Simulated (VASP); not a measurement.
# BaFe3 (Pm-3n) in VASP: single point with PBE

Aim: the single point of BaFe3 with PBE.

All numbers are computed with VASP 6.6.1; they aren't measurements. Logs are shortened: lines on timing, memory, paths and dates and some standing lists are left out, and cuts for length are marked.

## Step 1: The cell of the first run

It takes space group Pm-3n (No. 223, cubic). The conventional cell has a = 5.263 Å, b = 5.263 Å, c = 5.263 Å, α = 90.00°, β = 90.00°, γ = 90.00°. Ba (site symmetry m-3) has 12 Fe at 2.94 Å within 3.9 Å. Fe (site symmetry -4m2) has 10 Fe at 2.63 to 3.22 Å and 4 Ba at 2.94 Å within 3.5 Å.

## Step 2: Single point, PBE, collinear spin, ferromagnetic start

The input, INCAR:

```
  PREC = Accurate
  ENCUT = 600
  EDIFF = 1E-6
  ISMEAR = 0
  SIGMA = 0.1
  LREAL = False
  LASPH = True
  NELM = 200
  ALGO = Normal
  ISIF = 2
  LWAVE = False
  LCHARG = True
  ISPIN = 2
  MAGMOM = 0 0 4 4 4 4 4 4
  LORBIT = 11
  LMAXMIX = 4
  GGA = PE
  LELF = True
  LVHAR = True
  NBANDS = 48
  GGA_COMPAT = False
```

The input, KPOINTS:

```
regular mesh
0
Gamma
  4 4 4
```

The input, POSCAR:

```
BaFe3
1.0
    5.2626335105      0.0000000000      0.0000000000
    0.0000000000      5.2626335105      0.0000000000
    0.0000000000      0.0000000000      5.2626335105
Ba Fe
2 6
Direct
    0.0000000000      0.0000000000      0.0000000000
    0.5000000000      0.5000000000      0.5000000000
    0.0000000000      0.5000000000      0.2500000000
    0.0000000000      0.5000000000      0.7500000000
    0.2500000000      0.0000000000      0.5000000000
    0.7500000000      0.0000000000      0.5000000000
    0.5000000000      0.7500000000      0.0000000000
    0.5000000000      0.2500000000      0.0000000000
```

Potentials or basis: VASP PAW PBE potentials, release 64 (Ba_sv, Fe).

The run is started by

```sh
> cat potpaw_PBE.64/Ba_sv/POTCAR potpaw_PBE.64/Fe/POTCAR > POTCAR
> mpirun -np 1 vasp_std > vasp.out
```

OUTCAR:

```text
PREC = Accurate
   ENCUT = 600
   EDIFF = 1E-6
   ISMEAR = 0
   LREAL = False
   LASPH = True
   NELM = 200
   ISIF = 2
   ISPIN = 2
   LORBIT = 11
   GGA = PE

 ion  position               nearest neighbor table
   1  0.000  0.000  0.000-   3 2.94   4 2.94   5 2.94   6 2.94   7 2.94   8 2.94   5 2.94   6 2.94
                             3 2.94   4 2.94   7 2.94   8 2.94   2 4.56   2 4.56   2 4.56   2 4.56
   2  0.500  0.500  0.500-   3 2.94   4 2.94   5 2.94   6 2.94   7 2.94   8 2.94   7 2.94   8 2.94
                             5 2.94   6 2.94   3 2.94   4 2.94   1 4.56   1 4.56   1 4.56   1 4.56
   3  0.000  0.500  0.250-   4 2.63   4 2.63   1 2.94   2 2.94   1 2.94   2 2.94
   4  0.000  0.500  0.750-   3 2.63   3 2.63   1 2.94   2 2.94   1 2.94   2 2.94
   5  0.250  0.000  0.500-   6 2.63   6 2.63   1 2.94   1 2.94   2 2.94   2 2.94
   6  0.750  0.000  0.500-   5 2.63   5 2.63   1 2.94   1 2.94   2 2.94   2 2.94
   7  0.500  0.750  0.000-   8 2.63   8 2.63   1 2.94   2 2.94   2 2.94   1 2.94
   8  0.500  0.250  0.000-   7 2.63   7 2.63   1 2.94   2 2.94   2 2.94   1 2.94

  LATTYP: Found a simple cubic cell.
 ALAT       =     5.2626335105

  Lattice vectors:

 A1 = (   5.2626335105,   0.0000000000,   0.0000000000)
 A2 = (   0.0000000000,   5.2626335105,   0.0000000000)
 A3 = (   0.0000000000,   0.0000000000,   5.2626335105)

Analysis of symmetry for initial positions (statically):
=====================================================================
 Subroutine PRICEL returns:
 Original cell was already a primitive cell.

 Routine SETGRP: Setting up the symmetry group for a
 simple cubic supercell.

 Subroutine GETGRP returns: Found 48 space group operations
 (whereof 24 operations were pure point group operations)
 out of a pool of 48 trial point group operations.

The static configuration has the point symmetry T_h .
 The point group associated with its full space group is O_h .

Analysis of symmetry for dynamics (positions and initial velocities):
=====================================================================
 Subroutine PRICEL returns:
 Original cell was already a primitive cell.

 Routine SETGRP: Setting up the symmetry group for a
 simple cubic supercell.

 Subroutine GETGRP returns: Found 48 space group operations
 (whereof 24 operations were pure point group operations)
 out of a pool of 48 trial point group operations.

The dynamic configuration has the point symmetry T_h .
 The point group associated with its full space group is O_h .

Analysis of structural, dynamic, and magnetic symmetry:
=====================================================================
 Subroutine PRICEL returns:
 Original cell was already a primitive cell.

 Routine SETGRP: Setting up the symmetry group for a
 simple cubic supercell.

 Subroutine GETGRP returns: Found 48 space group operations
 (whereof 24 operations were pure point group operations)
 out of a pool of 48 trial point group operations.

The overall configuration has the point symmetry T_h .
 The point group associated with its full space group is O_h .

 Subroutine INISYM returns: Found 48 space group operations
 (whereof 24 operations are pure point group operations),
 and found     1 'primitive' translations

----------------------------------------------------------------------------------------

                                     Primitive cell

  volume of cell :     145.7503

  direct lattice vectors                    reciprocal lattice vectors
     5.262633510  0.000000000  0.000000000     0.190018932  0.000000000  0.000000000
     0.000000000  5.262633510  0.000000000     0.000000000  0.190018932  0.000000000
     0.000000000  0.000000000  5.262633510     0.000000000  0.000000000  0.190018932

  length of vectors
     5.262633510  5.262633510  5.262633510     0.190018932  0.190018932  0.190018932

  position of ions in fractional coordinates (direct lattice)
     0.000000000  0.000000000  0.000000000
     0.500000000  0.500000000  0.500000000
     0.000000000  0.500000000  0.250000000
     0.000000000  0.500000000  0.750000000
     0.250000000  0.000000000  0.500000000
     0.750000000  0.000000000  0.500000000
     0.500000000  0.750000000  0.000000000
     0.500000000  0.250000000  0.000000000

  ion indices of the primitive-cell ions
   primitive index   ion index
                 1           1
                 2           2
                 3           3
                 4           4
                 5           5
                 6           6
                 7           7
                 8           8

----------------------------------------------------------------------------------------

 KPOINTS: regular mesh

Automatic generation of k-mesh.
 Grid dimensions read from file:
 generate k-points for:    4    4    4

 Generating k-lattice:

  Cartesian coordinates                     Fractional coordinates (reciprocal lattice)
     0.047504733  0.000000000  0.000000000     0.250000000  0.000000000  0.000000000
     0.000000000  0.047504733  0.000000000     0.000000000  0.250000000  0.000000000
     0.000000000  0.000000000  0.047504733     0.000000000  0.000000000  0.250000000

  Length of vectors
     0.047504733  0.047504733  0.047504733

  Shift w.r.t. Gamma in fractional coordinates (k-lattice)
     0.000000000  0.000000000  0.000000000

 Subroutine IBZKPT returns following result:
 ===========================================

 Found     10 irreducible k-points:

 Following reciprocal coordinates:
            Coordinates               Weight
  0.000000  0.000000  0.000000      1.000000
  0.250000  0.000000  0.000000      6.000000
  0.500000  0.000000  0.000000      3.000000
  0.250000  0.250000  0.000000     12.000000
  0.500000  0.250000  0.000000     12.000000
  0.500000  0.500000  0.000000      3.000000
  0.250000  0.250000  0.250000      8.000000
  0.500000  0.250000  0.250000     12.000000
  0.500000  0.500000  0.250000      6.000000
  0.500000  0.500000  0.500000      1.000000
   k-points           NKPTS =     10   k-points in BZ     NKDIM =     10   number of bands    NBANDS=     48
   number of dos      NEDOS =    301   number of ions     NIONS =      8
   total plane-waves  NPLWV =  74088
   dimension x,y,z NGX =    42 NGY =   42 NGZ =   42
   dimension x,y,z NGXF=    84 NGYF=   84 NGZF=   84
   ions per type =               2   6
   NGX,Y,Z   is equivalent  to a cutoff of  13.27, 13.27, 13.27 a.u.
   NGXF,Y,Z  is equivalent  to a cutoff of  26.54, 26.54, 26.54 a.u.
 SYSTEM =  unknown system
   PREC   = accura    normal or accurate (medium, high low for compatibility)
   ISTART =      0    job   : 0-new  1-cont  2-samecut
   ICHARG =      2    charge: 1-file 2-atom 10-const
   ISPIN  =      2    spin polarized calculation?
   LNONCOLLINEAR =      F non collinear calculations
   LSORBIT =      F    spin-orbit coupling
   LASPH  =      T    aspherical Exc in radial PAW
   ENCUT  =  600.0 eV  44.10 Ry    6.64 a.u.  10.51 10.51 10.51*2*pi/ulx,y,z
   NELM   =    200;   NELMIN=  2; NELMDL= -5     # of ELM steps
   EDIFF  = 0.1E-05   stopping-criterion for ELM
   LREAL  =      F    real-space projection
   EDIFFG = 0.1E-04   stopping-criterion for IOM
   NSW    =      0    number of steps for IOM
   IBRION =     -1    ionic relax: 0-MD 1-quasi-New 2-CG
   NFREE  =      0    steps in history (QN), initial steepest desc. (CG)
   ISIF   =      2    stress and relaxation
   ISYM   =      2    0-nonsym 1-usesym 2-fastsym
   POTIM  = 0.5000    time-step for ionic-motion
   TEBEG  =    0.0;   TEEND  =   0.0 temperature during run
   PSTRESS=    0.0 pullay stress
   NELECT =      68.0000    total number of electrons
   NUPDOWN=      -1.0000    fix difference up-down
   EMIN   =  10.00;   EMAX   =-10.00  energy-range for DOS
   EFERMI =   0.00;   METHOD = LEGACY
   ISMEAR =     0;   SIGMA  =   0.10  broadening in eV -4-tet -1-fermi 0-gaus
   EFERMI_NEDOS =   21; number of points for ismear=-14 and -15
   IALGO  =     38    algorithm
   IMIX   =      4    mixing-type and parameters
     AMIX     =   0.40;   BMIX     =  1.00
     AMIX_MAG =   1.60;   BMIX_MAG =  1.00
  volume/ion in A,a.u.               =      18.22       122.95
  Fermi-wavevector in a.u.,A,eV,Ry     =   1.269720  2.399423 21.935166  1.612189
  Thomas-Fermi vector in A             =   2.402746
   LORBIT       =     11    0 simple, 1 ext, 2 COOP (PROOUT), +10 PAW based schemes
   GGA     = PE    functional components
   LHFCALC =     F    Hartree Fock is set to
   AEXX    =    0.0000 exact exchange contribution
   IVDW    =     0    specifies the selected vdW correction
   LEPSILON=     F    determine dielectric tensor
   LRPA    =     F    only Hartree local field effects (RPA)
 spin polarized calculation
 Gauss-broadening in eV      SIGMA  =   0.10
  energy-cutoff  :      600.00
  volume of cell :      145.75
 maximum number of plane-waves:      4945
   NGX = 21   NGY = 21   NGZ = 21

 number of electron      68.0000030 magnetization      15.7378687

 Free energy of the ion-electron system (eV)
  ---------------------------------------------------
  ext. energy  EPLUGINS =         0.00000000
  ---------------------------------------------------
  free energy    TOTEN  =       -44.00642309 eV

  energy without entropy =      -43.94756534  energy(sigma->0) =      -43.97699421

 E-fermi :   4.3823     XC(G=0): -11.1842

 val. band max:        4.3778014077   @ k =   0.5000   0.5000   0.5000
 cond. band min:       4.3980936279   @ k =   0.2500   0.2500   0.0000
 fundamental gap:      0.0202922203
 Fermi energy:         4.3822985407

 spin component 1

 k-point     1 :       0.0000    0.0000    0.0000
  band No.  band energies     occupation
      1     -22.5679      1.00000
      2     -22.5027      1.00000
      3      -8.3810      1.00000
      4      -8.3810      1.00000
      5      -8.3810      1.00000
      6      -8.0773      1.00000
[... 38 lines left out ...]
     45       6.3895      0.00000
     46       6.3895      0.00000
[... 399 lines left out ...]
      5      -8.3202      1.00000
      6      -8.3202      1.00000
[... 38 lines left out ...]
     45       5.6470      0.00000
     46       5.6470      0.00000
 Fermi energy:         4.3822985407

 spin component 2

 k-point     1 :       0.0000    0.0000    0.0000
  band No.  band energies     occupation
      1     -22.6015      1.00000
      2     -22.5341      1.00000
      3      -8.4531      1.00000
      4      -8.4531      1.00000
      5      -8.4531      1.00000
      6      -8.1303      1.00000
[... 38 lines left out ...]
     45       7.2867      0.00000
     46       7.2982      0.00000
[... 399 lines left out ...]
      5      -8.3862      1.00000
      6      -8.3862      1.00000
[... 38 lines left out ...]
     45       6.4208      0.00000
     46       6.4208      0.00000
 [bands above 46 left out]

------------------------ aborting loop because EDIFF is reached ----------------------------------------

  FORCE on cell =-STRESS in cart. coord.  units (eV):
  Direction    XX          YY          ZZ          XY          YZ          ZX
  --------------------------------------------------------------------------------------
  -------------------------------------------------------------------------------------
  Total        2.1703059      2.1703059      2.1703059      0.0000000      0.0000000      0.0000000
  in kB       23.8573478     23.8573478     23.8573478      0.0000000      0.0000000      0.0000000
  external PRESSURE =      23.8573478 kB  Pullay stress =       0.0000000 kB

 VOLUME and BASIS-vectors are now :
 -----------------------------------------------------------------------------
  energy-cutoff  :      600.00
  volume of cell :      145.75
      direct lattice vectors                 reciprocal lattice vectors
     5.262633510  0.000000000  0.000000000     0.190018932  0.000000000  0.000000000
     0.000000000  5.262633510  0.000000000     0.000000000  0.190018932  0.000000000
     0.000000000  0.000000000  5.262633510     0.000000000  0.000000000  0.190018932

 POSITION                                       TOTAL-FORCE (eV/Angst)
 -----------------------------------------------------------------------------------
      0.00000      0.00000      0.00000         0.000000      0.000000     -0.000000
      2.63132      2.63132      2.63132         0.000000      0.000000     -0.000000
      0.00000      2.63132      1.31566        -0.000000     -0.000000      0.000000
      0.00000      2.63132      3.94698         0.000000      0.000000     -0.000000
      1.31566      0.00000      2.63132        -0.000000     -0.000000     -0.000000
      3.94698      0.00000      2.63132         0.000000      0.000000      0.000000
      2.63132      3.94698      0.00000         0.000000      0.000000      0.000000
      2.63132      1.31566      0.00000         0.000000      0.000000      0.000000
 -----------------------------------------------------------------------------------
    total drift:                                0.000000     -0.000000     -0.000000

  FREE ENERGIE OF THE ION-ELECTRON SYSTEM (eV)
  ---------------------------------------------------
  free  energy   TOTEN  =       -44.0064230853 eV

  energy  without entropy=      -43.9475653442  energy(sigma->0) =      -43.97699421

 total charge

# of ion       s       p       d       tot
------------------------------------------
    1        2.096   5.444   0.889   8.429
    2        2.096   5.444   0.889   8.429
    3        0.425   0.259   6.191   6.876
    4        0.425   0.259   6.191   6.876
    5        0.425   0.259   6.191   6.876
    6        0.425   0.259   6.191   6.876
    7        0.425   0.259   6.191   6.876
    8        0.425   0.259   6.191   6.876
--------------------------------------------------
tot          6.743  12.444  38.927  58.114

 magnetization (x)

# of ion       s       p       d       tot
------------------------------------------
    1       -0.020   0.077  -0.184  -0.127
    2       -0.020   0.077  -0.184  -0.127
    3        0.033  -0.029   2.717   2.720
    4        0.033  -0.029   2.717   2.720
    5        0.033  -0.029   2.717   2.720
    6        0.033  -0.029   2.717   2.720
    7        0.033  -0.029   2.717   2.720
    8        0.033  -0.029   2.717   2.720
--------------------------------------------------
tot          0.156  -0.022  15.933  16.066
```

Run time: 5 min. Hardware: 1 thread of Intel Xeon 8481C, shared host; peak memory 0.39 GiB.

Results:

```yaml
Free_energy: -44.0064 eV
Pressure: 2.4 GPa
Net_moment: 15.74 μB per cell
Site_moments: Ba -0.13; Fe +2.72 μB
Valence_electrons_inside_the_program's_atomic_spheres: Ba 8.43; Fe 6.88
```

Caveat: spin-orbit coupling is left out, which moves the levels of the heavy elements.
